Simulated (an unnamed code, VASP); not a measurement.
# Two plane-wave programs on WS2

```xyz
3
Lattice="3.1600 0.0000 0.0000 -1.5800 2.7366 0.0000 0.0000 0.0000 32.2911" Properties=species:S:1:pos:R:3 pbc="T T T"
S     0.0000    1.8244   14.4877
S     0.0000    1.8244   17.8037
W     1.5800    0.9122   16.1457
```

Alike in both runs: task single point; functional PBE; dispersion D3(BJ); k mesh 12 × 12 × 1; occupations gaussian, width 0.02 eV; no spin polarisation.

```csv
,VASP,unnamed code
version,VASP 6.6.1,unnamed code
potentials or method,"VASP PAW PBE potentials, release 64 (S, W_sv)","scalar-relativistic, plane waves, PAW"
plane-wave cutoff (eV),520,420
valence electrons in the cell,26,26
```

```csv
,VASP,unnamed code,unnamed code less VASP
gap on the k mesh at the Fermi level (eV),1.68,1.68,+0.001
least direct gap on the mesh (eV),2.11,2.10,-0.002
rms of the force components (eV/Å),0.690,0.691,+0.0011
```

Spin-orbit coupling is off throughout.

Time and hardware:

|  | VASP | unnamed code |
| --- | --- | --- |
| wall time | not given | 11 s |
| run on | 1 core | 1 thread |
| processor | AMD EPYC 7R13 (Zen 3) | Arm Neoverse V2 |
| launch command | `mpirun -np 1 vasp_std > vasp.out` | `dft run input.yaml --threads 1 --pin off --max-ram 3072MiB --backend cpu --events-out ev --progress --plain --runs-dir out` |

Each time is that of a single run on a host shared with other jobs, which can slow it. A run may also have computed things that aren't shown. The unnamed code was a development build. These times show the scale of the cost.
